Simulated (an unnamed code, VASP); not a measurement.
## One calculation of In3GaP4, two programs

```xyz
8
Lattice="-2.8629 2.8629 5.7169 2.8629 -2.8629 5.7169 2.8629 2.8629 -5.7169" Properties=species:S:1:pos:R:3 pbc="T T T"
Ga    0.0000    0.0000    0.0000
P     1.3552    1.3552    1.3685
P     1.5077   -1.5077    4.3483
P     1.5077    1.5077    7.0854
P    -1.5077    1.5077    4.3483
In    0.0000    2.8629    2.8584
In    0.0000    0.0000    5.7169
In    2.8629    0.0000    2.8584
```

Alike in both runs: task single point; functional PBE; k mesh 6 × 6 × 6; no spin polarisation.

|  | VASP | unnamed code |
| --- | --- | --- |
| version | VASP 6.6.1 | unnamed code |
| potentials or method | VASP PAW PBE potentials, release 64 (Ga_d, P, In_d) | plane waves, PAW |
| plane-wave cutoff (eV) | 520 | 420 |
| occupations | gaussian, width 0.01 eV | fixed |
| valence electrons in the cell | 72 | 72 |

The unnamed code gave:

* gap on the k mesh at the Fermi level (eV): 1.01
* pressure (GPa): 4.6
* rms of the force components (eV/Å): 0.016

Q: Estimate VASP's values.

A: gap on the k mesh at the Fermi level (eV): 1.01; pressure (GPa): 4.5; rms of the force components (eV/Å): 0.015.

Time and hardware:

|  | VASP | unnamed code |
| --- | --- | --- |
| wall time | not given | 12 s |
| run on | 1 core | 2 threads |
| processor | Intel Xeon Platinum 8488C (Sapphire Rapids) | Arm Neoverse V2 |
| launch command | `mpirun -np 1 vasp_std > vasp.out` | `dft run input.yaml --threads 2 --pin off --max-ram 3686MiB --backend cpu --events-out ev --progress --plain --runs-dir out` |

Each time is that of a single run on a shared host, so it is rough. A time includes anything else that the run computed. The unnamed code was a development build. These times show the scale of the cost.
